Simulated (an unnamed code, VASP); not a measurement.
# Si6HC6: VASP beside the unnamed code

Contents of INCAR:

```
SYSTEM = Si6HC6
  PREC = Accurate
  ENCUT = 520
  EDIFF = 1E-7
  ISMEAR = 0
  SIGMA = 0.05
  LREAL = Auto
  LASPH = .TRUE.
  NELM = 80
  ALGO = Fast
  ISIF = 2
  LWAVE = .FALSE.
  LCHARG = .FALSE.
  LDIPOL = .TRUE.
  IDIPOL = 3
  DIPOL = 0.5 0.5 0.471
  GGA = PE
  IVDW = 12
  NBANDS = 68
```

File KPOINTS:

```
Automatic mesh
0
G
  3 3 1
  0 0 0
```

File POSCAR:

```
Si6HC6
1.0
    6.1499993378      0.0000000000      0.0000000000
   -3.0749996689      5.3260556598      0.0000000000
    0.0000000000      0.0000000000     23.6491351110
C Si H
12 12 2
Direct
    0.5000000000      0.0000000000      0.3382787558
    0.5000000000      0.5000000000      0.3382787558
    0.0000000000      0.0000000000      0.3382787558
    0.0000000000      0.5000000000      0.3382787558
    0.6666666667      0.8333333333      0.4444444444
    0.6666666667      0.3333333333      0.4444444444
    0.1666666667      0.8333333333      0.4444444444
    0.1666666667      0.3333333333      0.4444444444
    0.8322174589      0.6677694701      0.5515425747
    0.8355384344      0.1670083476      0.5520145424
    0.3330288364      0.6645076134      0.5520092152
    0.3311936155      0.1688247703      0.5520298572
    0.1666666667      0.8333333333      0.3648201779
    0.1666666667      0.3333333333      0.3648201779
    0.6666666667      0.8333333333      0.3648201779
    0.6666666667      0.3333333333      0.3648201779
    0.3325265680      0.6670354479      0.4688664845
    0.3334286129      0.1665750469      0.4693423462
    0.8337997950      0.6662128933      0.4697815692
    0.8329815135      0.1674902990      0.4688661976
    0.5020392189      0.5009844852      0.5787030069
    0.4999437060      0.0000688963      0.5654012427
   -0.0006560028      0.5006694315      0.5740541517
   -0.0009785995     -0.0020540610      0.5786827049
   -0.0023424426      0.0000003306      0.6419656698
   -0.5001353450     -0.4976981039      0.6419949231
```

Input for the unnamed code:

```yaml
crystal:
  lattice:
    - [6.1499993378, 0.0, 0.0]
    - [-3.0749996689, 5.3260556598, 0.0]
    - [0.0, 0.0, 23.649135111]
  atoms:
    - { symbol: C, position: [0.5, 0.0, 0.3382787558] }
    - { symbol: C, position: [0.5, 0.5, 0.3382787558] }
    - { symbol: C, position: [0.0, 0.0, 0.3382787558] }
    - { symbol: C, position: [0.0, 0.5, 0.3382787558] }
    - { symbol: Si, position: [0.1666666667, 0.8333333333, 0.3648201779] }
    - { symbol: Si, position: [0.1666666667, 0.3333333333, 0.3648201779] }
    - { symbol: Si, position: [0.6666666667, 0.8333333333, 0.3648201779] }
    - { symbol: Si, position: [0.6666666667, 0.3333333333, 0.3648201779] }
    - { symbol: C, position: [0.6666666667, 0.8333333333, 0.4444444444] }
    - { symbol: C, position: [0.6666666667, 0.3333333333, 0.4444444444] }
    - { symbol: C, position: [0.1666666667, 0.8333333333, 0.4444444444] }
    - { symbol: C, position: [0.1666666667, 0.3333333333, 0.4444444444] }
    - { symbol: Si, position: [0.332526568, 0.6670354479, 0.4688664845] }
    - { symbol: Si, position: [0.3334286129, 0.1665750469, 0.4693423462] }
    - { symbol: Si, position: [0.833799795, 0.6662128933, 0.4697815692] }
    - { symbol: Si, position: [0.8329815135, 0.167490299, 0.4688661976] }
    - { symbol: C, position: [0.8322174589, 0.6677694701, 0.5515425747] }
    - { symbol: C, position: [0.8355384344, 0.1670083476, 0.5520145424] }
    - { symbol: C, position: [0.3330288364, 0.6645076134, 0.5520092152] }
    - { symbol: C, position: [0.3311936155, 0.1688247703, 0.5520298572] }
    - { symbol: Si, position: [0.5020392189, 0.5009844852, 0.5787030069] }
    - { symbol: Si, position: [0.499943706, 6.88963e-05, 0.5654012427] }
    - { symbol: Si, position: [-0.0006560028, 0.5006694315, 0.5740541517] }
    - { symbol: Si, position: [-0.0009785995, -0.002054061, 0.5786827049] }
    - { symbol: H, position: [-0.0023424426, 3.306e-07, 0.6419656698] }
    - { symbol: H, position: [-0.500135345, -0.4976981039, 0.6419949231] }
basis:
  ecutwfc: 420
kpoints:
  mp_grid: { grid: [3, 3, 1] }
hamiltonian:
  xc: pbe
  dispersion: d3bj
scf:
  occupations: { method: gaussian, width: 0.05 }
output:
  forces: true
  eigenvalues: true
  write_density: true
  volumetric_format: npy
efield:
  axis: 3
  dipole_correction: true
  ramp_width: 0.04
```

Alike in both runs: task single point; functional PBE; dispersion D3(BJ); k mesh 3 × 3 × 1; occupations gaussian, width 0.05 eV; no spin polarisation.

```csv
,VASP,unnamed code
version,VASP 6.6.1,unnamed code
potentials or method,"VASP PAW PBE potentials, release 64 (C, Si, H)","scalar-relativistic, plane waves, PAW"
plane-wave cutoff (eV),520,420
valence electrons in the cell,98,98
```

|  | VASP | unnamed code | unnamed code less VASP |
| --- | --- | --- | --- |
| gap on the k mesh at the Fermi level (eV) | none | none | - |
| rms of the force components (eV/Å) | 0.894 | 0.894 | +0.0001 |

A gap of «none» marks a metal or a gap that the smearing closes.

The k mesh is coarse, so the values compare programs but aren't converged.

How long it took:

- unnamed code: 25 s of wall time on 2 threads of an Arm Neoverse V1, started by `dft run input.yaml --threads 2 --pin off --max-ram 6144MiB --backend cpu --events-out ev --progress --plain --runs-dir out`.

Each run was timed once on a shared host, so it is rough. A run may also have computed things that aren't shown. The unnamed code was a development build. These times show the scale of the cost.
